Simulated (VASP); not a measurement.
# Fe (Im-3m) in VASP: notebook, part 2 of 2

VASP 6.6.1.

## (4) Single point, PBE

This run uses another cell than the first one, of 10.30 Å³/atom, 1.043 times its volume.

The input, INCAR:

```
  PREC = Accurate
  ENCUT = 520
  EDIFF = 1E-6
  ISMEAR = -1
  SIGMA = 0.06122561905347299
  LREAL = False
  LASPH = True
  NELM = 80
  ALGO = Normal
  ISIF = 2
  LWAVE = False
  LCHARG = False
  GGA = PE
  NBANDS = 10
```

The input, KPOINTS:

```
regular mesh
0
Gamma
  19 19 19
```

The input, POSCAR:

```
Fe
1.0
   -1.3704831148      1.3704831148      1.3704831148
    1.3704831148     -1.3704831148      1.3704831148
    1.3704831148      1.3704831148     -1.3704831148
Fe
1
Direct
    0.0000000000      0.0000000000      0.0000000000
```

Potentials or basis: VASP PAW PBE potentials, release 64 (Fe).

On the command line:

```sh
> cat potpaw_PBE.64/Fe/POTCAR > POTCAR
> mpirun -np 1 vasp_std > vasp.out
```

OUTCAR:

```text
PREC = Accurate
   ENCUT = 520
   EDIFF = 1E-6
   ISMEAR = -1
   LREAL = False
   LASPH = True
   NELM = 80
   ISIF = 2
   GGA = PE

 ion  position               nearest neighbor table
   1  0.000  0.000  0.000-

  LATTYP: Found a body centered cubic cell.
 ALAT       =     2.7409662296

  Lattice vectors:

 A1 = (  -1.3704831148,   1.3704831148,   1.3704831148)
 A2 = (   1.3704831148,  -1.3704831148,   1.3704831148)
 A3 = (   1.3704831148,   1.3704831148,  -1.3704831148)

Analysis of symmetry for initial positions (statically):
=====================================================================
 Subroutine PRICEL returns:
 Original cell was already a primitive cell.

 Routine SETGRP: Setting up the symmetry group for a
 body centered cubic supercell.

 Subroutine GETGRP returns: Found 48 space group operations
 (whereof 48 operations were pure point group operations)
 out of a pool of 48 trial point group operations.

The static configuration has the point symmetry O_h .

Analysis of symmetry for dynamics (positions and initial velocities):
=====================================================================
 Subroutine PRICEL returns:
 Original cell was already a primitive cell.

 Routine SETGRP: Setting up the symmetry group for a
 body centered cubic supercell.

 Subroutine GETGRP returns: Found 48 space group operations
 (whereof 48 operations were pure point group operations)
 out of a pool of 48 trial point group operations.

The dynamic configuration has the point symmetry O_h .

 Subroutine INISYM returns: Found 48 space group operations
 (whereof 48 operations are pure point group operations),
 and found     1 'primitive' translations

----------------------------------------------------------------------------------------

                                     Primitive cell

  volume of cell :      10.2963

  direct lattice vectors                    reciprocal lattice vectors
    -1.370483115  1.370483115  1.370483115     0.000000000  0.364834849  0.364834849
     1.370483115 -1.370483115  1.370483115     0.364834849  0.000000000  0.364834849
     1.370483115  1.370483115 -1.370483115     0.364834849  0.364834849  0.000000000

  length of vectors
     2.373746386  2.373746386  2.373746386     0.515954391  0.515954391  0.515954391

  position of ions in fractional coordinates (direct lattice)
     0.000000000  0.000000000  0.000000000

  ion indices of the primitive-cell ions
   primitive index   ion index
                 1           1

----------------------------------------------------------------------------------------

 KPOINTS: regular mesh

Automatic generation of k-mesh.
 Grid dimensions read from file:
 generate k-points for:   19   19   19

 Generating k-lattice:

  Cartesian coordinates                     Fractional coordinates (reciprocal lattice)
     0.000000000  0.019201834  0.019201834     0.052631579  0.000000000  0.000000000
     0.019201834  0.000000000  0.019201834     0.000000000  0.052631579  0.000000000
     0.019201834  0.019201834  0.000000000     0.000000000  0.000000000  0.052631579

  Length of vectors
     0.027155494  0.027155494  0.027155494

  Shift w.r.t. Gamma in fractional coordinates (k-lattice)
     0.000000000  0.000000000  0.000000000

 Subroutine IBZKPT returns following result:
 ===========================================

 Found    220 irreducible k-points:

 Following reciprocal coordinates:
            Coordinates               Weight
  0.000000  0.000000  0.000000      1.000000
  0.052632  0.000000  0.000000     12.000000
  0.105263  0.000000  0.000000     12.000000
  0.157895  0.000000  0.000000     12.000000
  0.210526  0.000000  0.000000     12.000000
  0.263158  0.000000  0.000000     12.000000
[... 16 lines left out ...]
  0.263158  0.105263  0.000000     48.000000
  0.315789  0.105263  0.000000     48.000000
 [... further k-points ...]
   k-points           NKPTS =    220   k-points in BZ     NKDIM =    220   number of bands    NBANDS=     10
   number of dos      NEDOS =    301   number of ions     NIONS =      1
   total plane-waves  NPLWV =   5832
   dimension x,y,z NGX =    18 NGY =   18 NGZ =   18
   dimension x,y,z NGXF=    36 NGYF=   36 NGZF=   36
   ions per type =               1
   NGX,Y,Z   is equivalent  to a cutoff of  12.61, 12.61, 12.61 a.u.
   NGXF,Y,Z  is equivalent  to a cutoff of  25.21, 25.21, 25.21 a.u.
 SYSTEM =  unknown system
   PREC   = accura    normal or accurate (medium, high low for compatibility)
   ISTART =      0    job   : 0-new  1-cont  2-samecut
   ICHARG =      2    charge: 1-file 2-atom 10-const
   ISPIN  =      1    spin polarized calculation?
   LNONCOLLINEAR =      F non collinear calculations
   LSORBIT =      F    spin-orbit coupling
   LASPH  =      T    aspherical Exc in radial PAW
   ENCUT  =  520.0 eV  38.22 Ry    6.18 a.u.   4.41  4.41  4.41*2*pi/ulx,y,z
   NELM   =     80;   NELMIN=  2; NELMDL= -5     # of ELM steps
   EDIFF  = 0.1E-05   stopping-criterion for ELM
   LREAL  =      F    real-space projection
   EDIFFG = 0.1E-04   stopping-criterion for IOM
   NSW    =      0    number of steps for IOM
   IBRION =     -1    ionic relax: 0-MD 1-quasi-New 2-CG
   NFREE  =      0    steps in history (QN), initial steepest desc. (CG)
   ISIF   =      2    stress and relaxation
   ISYM   =      2    0-nonsym 1-usesym 2-fastsym
   POTIM  = 0.5000    time-step for ionic-motion
   TEBEG  =    0.0;   TEEND  =   0.0 temperature during run
   PSTRESS=    0.0 pullay stress
   NELECT =       8.0000    total number of electrons
   NUPDOWN=      -1.0000    fix difference up-down
   EMIN   =  10.00;   EMAX   =-10.00  energy-range for DOS
   EFERMI =   0.00;   METHOD = LEGACY
   ISMEAR =    -1;   SIGMA  =   0.06  broadening in eV -4-tet -1-fermi 0-gaus
   EFERMI_NEDOS =   21; number of points for ismear=-14 and -15
   IALGO  =     38    algorithm
   IMIX   =      4    mixing-type and parameters
     AMIX     =   0.40;   BMIX     =  1.00
     AMIX_MAG =   1.60;   BMIX_MAG =  1.00
  volume/ion in A,a.u.               =      10.30        69.48
  Fermi-wavevector in a.u.,A,eV,Ry     =   1.505028  2.844090 30.818668  2.265108
  Thomas-Fermi vector in A             =   2.615930
   LORBIT       =      0    0 simple, 1 ext, 2 COOP (PROOUT), +10 PAW based schemes
   GGA     = PE    functional components
   LHFCALC =     F    Hartree Fock is set to
   AEXX    =    0.0000 exact exchange contribution
   IVDW    =     0    specifies the selected vdW correction
   LEPSILON=     F    determine dielectric tensor
   LRPA    =     F    only Hartree local field effects (RPA)
 non-spin polarized calculation
  energy-cutoff  :      520.00
  volume of cell :       10.30
 maximum number of plane-waves:       285
 NGX is ok and might be reduce to    18
   NGX =  9   NGY =  9   NGZ =  9

 number of electron       7.9999991 magnetization

 Free energy of the ion-electron system (eV)
  ---------------------------------------------------
  ext. energy  EPLUGINS =         0.00000000
  ---------------------------------------------------
  free energy    TOTEN  =        -7.78167622 eV

  energy without entropy =       -7.74180533  energy(sigma->0) =       -7.76174078

 E-fermi :   6.9485     XC(G=0): -13.7261

 val. band max:        6.9478160286   @ k =   0.3684   0.2632   0.0000
 cond. band min:       6.9561887063   @ k =   0.2105   0.0000   0.0000
 fundamental gap:      0.0083726777
 Fermi energy:         6.9485254717

 k-point     1 :       0.0000    0.0000    0.0000
  band No.  band energies     occupation
      1      -2.0596      2.00000
      2       5.1063      2.00000
      3       5.1063      2.00000
      4       5.1063      2.00000
      5       6.8940      1.41802
      6       6.8940      1.41801
      7      32.7913      0.00000
      8      32.7913      0.00000
      9      32.7913      0.00000
     10      38.7096      0.00000

 k-point     2 :       0.0526    0.0000    0.0000
  band No.  band energies     occupation
      1      -1.9350      2.00000
      2       5.0669      2.00000
      3       5.1019      2.00000
      4       5.1797      2.00000
      5       6.8519      1.65786
      6       6.8971      1.39658
      7      32.1013      0.00000
      8      32.6537      0.00000
      9      32.7561      0.00000
     10      38.3162      0.00000
[... 274 lines left out ...]
 k-point    24 :       0.3158    0.1053    0.0000
  band No.  band energies     occupation
      1       2.0243      2.00000
      2       3.9941      2.00000
      3       5.1203      2.00000
      4       6.7233      1.95073
      5       7.2298      0.02001
      6       8.3628      0.00000
      7      19.0088      0.00000
      8      25.1919      0.00000
      9      29.0210      0.00000
     10      33.4670      0.00000

 [... further k-points ...]
[... 5 lines left out ...]
  --------------------------------------------------------------------------------------
  -------------------------------------------------------------------------------------
  Total        0.3202027      0.3202027      0.3202027      0.0000000     -0.0000000      0.0000000
  in kB       49.8258287     49.8258287     49.8258287      0.0000000     -0.0000000      0.0000000
  external PRESSURE =      49.8258287 kB  Pullay stress =       0.0000000 kB

 VOLUME and BASIS-vectors are now :
 -----------------------------------------------------------------------------
  energy-cutoff  :      520.00
  volume of cell :       10.30
      direct lattice vectors                 reciprocal lattice vectors
    -1.370483115  1.370483115  1.370483115     0.000000000  0.364834849  0.364834849
     1.370483115 -1.370483115  1.370483115     0.364834849  0.000000000  0.364834849
     1.370483115  1.370483115 -1.370483115     0.364834849  0.364834849  0.000000000

 POSITION                                       TOTAL-FORCE (eV/Angst)
 -----------------------------------------------------------------------------------
      0.00000      0.00000      0.00000        -0.000000      0.000000      0.000000
 -----------------------------------------------------------------------------------
    total drift:                                0.000000      0.000000     -0.000000

  FREE ENERGIE OF THE ION-ELECTRON SYSTEM (eV)
  ---------------------------------------------------
  free  energy   TOTEN  =        -7.7816762232 eV

  energy  without entropy=       -7.7418053294  energy(sigma->0) =       -7.76174078
```

OSZICAR:

```text
N       E                     dE             d eps       ncg     rms          rms(c)
DAV:   1     0.166891855306E+02    0.16689E+02   -0.44790E+03  4656   0.107E+03
DAV:   2    -0.873120228991E+01   -0.25420E+02   -0.24287E+02  4458   0.134E+02
DAV:   3    -0.922096584615E+01   -0.48976E+00   -0.48450E+00  4856   0.230E+01
DAV:   4    -0.922295419704E+01   -0.19884E-02   -0.19880E-02  4748   0.133E+00
DAV:   5    -0.922296813173E+01   -0.13935E-04   -0.13934E-04  4774   0.110E-01    0.122E+01
DAV:   6    -0.788290088590E+01    0.13401E+01   -0.10920E+01  4736   0.520E+01    0.187E+00
DAV:   7    -0.780023842472E+01    0.82662E-01   -0.51910E-01  4840   0.110E+01    0.989E-01
DAV:   8    -0.778477627128E+01    0.15462E-01   -0.12703E-02  6546   0.109E+00    0.340E-01
DAV:   9    -0.778167836412E+01    0.30979E-02   -0.16707E-03  5344   0.330E-01    0.601E-02
DAV:  10    -0.778168278682E+01   -0.44227E-05   -0.61906E-06  4930   0.324E-02    0.237E-02
DAV:  11    -0.778167612076E+01    0.66661E-05   -0.25690E-07  2578   0.676E-03    0.133E-03
DAV:  12    -0.778167622317E+01   -0.10241E-06   -0.49655E-09  2294   0.867E-04
   1 F= -.77816762E+01 E0= -.77617408E+01  d E =-.398709E-01
```

stdout:

```text
POSCAR found type information on POSCAR Fe
 POSCAR found :  1 types and       1 ions
 scaLAPACK will be used
 LDA part: xc-table for (Slater+PW92), standard interpolation
 POSCAR, INCAR and KPOINTS ok, starting setup
 FFT: planning ... GRIDC
 FFT: planning ... GRID_SOFT
 FFT: planning ... GRID
 WAVECAR not read
 entering main loop
```

It took 21 s on 1 thread of Intel Xeon Platinum 8259CL at 2.50GHz (Skylake/Cascade Lake), shared host; peak memory 0.13 GiB.

What came out:

| Property | Result |
| --- | --- |
| Free energy | -7.7817 eV |
| Pressure | 5.0 GPa |
| Band gap on the k mesh | zero (band 4 reaches 7.95 eV, above the bottom of band 5 at 5.77 eV) |

Caveat: the run has no spin polarisation. Spin polarisation is off, so any magnetic state and its effect on volume and gap are missing.

## (5) Single point, PBE

This run uses another cell than the first one, of 10.51 Å³/atom, 1.064 times its volume.

Edit INCAR of step 4 so:

```diff
@@ -7,3 +7,3 @@
   LASPH = True
-  NELM = 80
+  NELM = 60
   ALGO = Normal
```

KPOINTS is that of step 4.

The input, POSCAR:

```
Fe
1.0
   -1.3797434168      1.3797434168      1.3797434168
    1.3797434168     -1.3797434168      1.3797434168
    1.3797434168      1.3797434168     -1.3797434168
Fe
1
Direct
    0.0000000000      0.0000000000      0.0000000000
```

Potentials or basis: VASP PAW PBE potentials, release 64 (Fe).

On the command line:

```sh
> cat potpaw_PBE.64/Fe/POTCAR > POTCAR
> mpirun -np 1 vasp_std > vasp.out
```

OUTCAR:

```text
PREC = Accurate
   ENCUT = 520
   EDIFF = 1E-6
   ISMEAR = -1
   LREAL = False
   LASPH = True
   NELM = 60
   ISIF = 2
   GGA = PE

 ion  position               nearest neighbor table
   1  0.000  0.000  0.000-

  LATTYP: Found a body centered cubic cell.
 ALAT       =     2.7594868336

  Lattice vectors:

 A1 = (  -1.3797434168,   1.3797434168,   1.3797434168)
 A2 = (   1.3797434168,  -1.3797434168,   1.3797434168)
[... 481 lines left out ...]
  band No.  band energies     occupation
      1       1.8987      2.00000
      2       3.8505      2.00000
      3       4.9339      2.00000
      4       6.5010      1.94482
      5       6.9914      0.02314
      6       8.0941      0.00000
      7      18.5669      0.00000
      8      24.7389      0.00000
      9      28.4679      0.00000
     10      32.9256      0.00000

 [... further k-points ...]
[... 5 lines left out ...]
  --------------------------------------------------------------------------------------
  -------------------------------------------------------------------------------------
  Total       -0.0390064     -0.0390064     -0.0390064      0.0000000      0.0000000      0.0000000
  in kB       -5.9482852     -5.9482852     -5.9482852      0.0000000      0.0000000      0.0000000
  external PRESSURE =      -5.9482852 kB  Pullay stress =       0.0000000 kB

 VOLUME and BASIS-vectors are now :
 -----------------------------------------------------------------------------
  energy-cutoff  :      520.00
  volume of cell :       10.51
      direct lattice vectors                 reciprocal lattice vectors
    -1.379743417  1.379743417  1.379743417     0.000000000  0.362386219  0.362386219
     1.379743417 -1.379743417  1.379743417     0.362386219  0.000000000  0.362386219
     1.379743417  1.379743417 -1.379743417     0.362386219  0.362386219  0.000000000

 POSITION                                       TOTAL-FORCE (eV/Angst)
 -----------------------------------------------------------------------------------
      0.00000      0.00000      0.00000        -0.000000     -0.000000     -0.000000
 -----------------------------------------------------------------------------------
    total drift:                                0.000000      0.000000      0.000000

  FREE ENERGIE OF THE ION-ELECTRON SYSTEM (eV)
  ---------------------------------------------------
  free  energy   TOTEN  =        -7.7844478376 eV

  energy  without entropy=       -7.7433134867  energy(sigma->0) =       -7.76388066
```

It took 24 s on 1 thread of Intel Xeon Platinum 8259CL at 2.50GHz (Skylake/Cascade Lake), shared host; peak memory 0.14 GiB.

Results:

```
Free energy            : -7.7844 eV
Pressure               : -0.6 GPa
Band gap on the k mesh : zero (band 4 reaches 7.69 eV, above the bottom of band 5 at 5.58 eV)
```

Levels at points of the mesh, in eV from the Fermi level:
```
           k point  band 1  band 2  band 3  band 4  band 5  band 6  band 7  band 8
(0.00, 0.00, 0.00)   -8.89   -1.79   -1.79   -1.79   -0.05   -0.05   25.64   25.64
```

Caveat: the run has no spin polarisation. Spin polarisation is off, so any magnetic state and its effect on volume and gap are missing.

## (6) Summary

| cell | gap on the mesh (eV) | pressure (GPa) |
| --- | --- | --- |
| a = 2.341 Å, angles 109.5°, 1 atom | none | 18.2 |
| a = 2.357 Å, angles 109.5°, 1 atom | none | 11.2 |
| a = 2.374 Å, angles 109.5°, 1 atom | none | 5.0 |
| a = 2.390 Å, angles 109.5°, 1 atom | none | -0.6 |

Alike in all rows: task single point; level PBE; potentials or basis VASP PAW PBE potentials, release 64 (Fe); no spin polarisation; k mesh 19 × 19 × 19; cutoff (eV) 520; smearing fermi-dirac 0.0612256 eV.

Caveats: the run has no spin polarisation.

Total energies depend on the potentials used, so only differences within one code and one set of settings carry meaning.
